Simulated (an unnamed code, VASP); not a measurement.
## Two plane-wave programs on Ca

The input INCAR:

```
  PREC = Accurate
  ENCUT = 520
  EDIFF = 1E-6
  ISMEAR = 0
  SIGMA = 0.1
  LREAL = F
  LASPH = T
  NELM = 80
  ALGO = Normal
  ISIF = 2
  LWAVE = F
  LCHARG = T
  LDIPOL = T
  IDIPOL = 3
  DIPOL = 0.5 0.5 0.497
  GGA = PE
  LELF = T
  LVHAR = T
  LVACPOTAV = T
  NBANDS = 28
```

File KPOINTS:

```
Automatic mesh
0
Gamma
  24 24 1
```

File POSCAR:

```
Ca
1.0
    3.9515955400      0.0000000000      0.0000000000
   -1.9757977700      3.4221821200      0.0000000000
    0.0000000000      0.0000000000     27.6793928493
Ca
4
Direct
    0.6666666665      0.3333333335      0.3251516408
    0.3333333335      0.6666666670      0.4417172103
    0.0000000000      0.0000000000      0.5550527242
    0.6666666665      0.3333333335      0.6657272064
```

Input for the unnamed code:

```yaml
crystal:
  lattice:
    - [3.95159554, 0.0, 0.0]
    - [-1.97579777, 3.42218212, 0.0]
    - [0.0, 0.0, 27.6793928493]
  atoms:
    - { symbol: Ca, position: [0.6666666665, 0.3333333335, 0.3251516408] }
    - { symbol: Ca, position: [0.3333333335, 0.666666667, 0.4417172103] }
    - { symbol: Ca, position: [0.0, 0.0, 0.5550527242] }
    - { symbol: Ca, position: [0.6666666665, 0.3333333335, 0.6657272064] }
basis:
  ecutwfc: 420.0
  fft_grid_basis: typed
kpoints:
  mp_grid: { grid: [24, 24, 1] }
hamiltonian:
  xc: pbe
  pseudopotentials: { kind: paw }
scf:
  occupations: { method: gaussian, width: 0.1 }
output:
  forces: true
  eigenvalues: true
  band_densities:
    - { e_range: [-2.0, -1.0] }
    - { e_range: [-1.0, -0.5] }
    - { e_range: [-0.5, -0.25] }
    - { e_range: [-0.25, 0.0] }
    - { e_range: [0.0, 0.25] }
    - { e_range: [0.25, 0.5] }
    - { e_range: [0.5, 1.0] }
    - { e_range: [1.0, 1.5] }
  band_residual_tolerance: 1.0e-05
  write_potential: true
  elf: true
  write_density: true
  volumetric_format: npy
efield:
  axis: 3
  dipole_correction: true
  ramp_width: 0.04
checkpoint:
  read: start.run
  write: ck
  compress: false
  write_wavefunctions: false
  write_every: 100000
```

Alike in both runs: task single point; functional PBE; k mesh 24 × 24 × 1; occupations gaussian, width 0.1 eV; no spin polarisation.

```csv
,VASP,unnamed code
version,VASP 6.6.1,unnamed code
potentials or method,"VASP PAW PBE potentials, release 64 (Ca_sv)","scalar-relativistic, plane waves, PAW"
plane-wave cutoff (eV),520,420
valence electrons in the cell,40,40
```

```tsv
	VASP	unnamed code	unnamed code less VASP
gap on the k mesh at the Fermi level (eV)	none	none	-
rms of the force components (eV/Å)	0.054	0.054	+0.0004
work function, face that differs most (eV)	2.89	2.90	+0.003
```

Atom by atom the forces differ by 0.001 eV/Å (rms over components). A gap of «none» marks a metal or a gap that the smearing closes. The unnamed code's warnings: xc potential rough in thin density.

Cost of the runs:

- unnamed code: 137 s of wall time on 1 thread of an Arm Neoverse V1, started by `dft run input.yaml --threads 1 --pin off --max-ram 2211MiB --backend cpu --events-out ev --progress --plain --runs-dir out`.

Each run was timed once on a host shared with other jobs, which can slow it. A run may also have computed things that aren't shown. The unnamed code was a development build. These times show the scale of the cost.
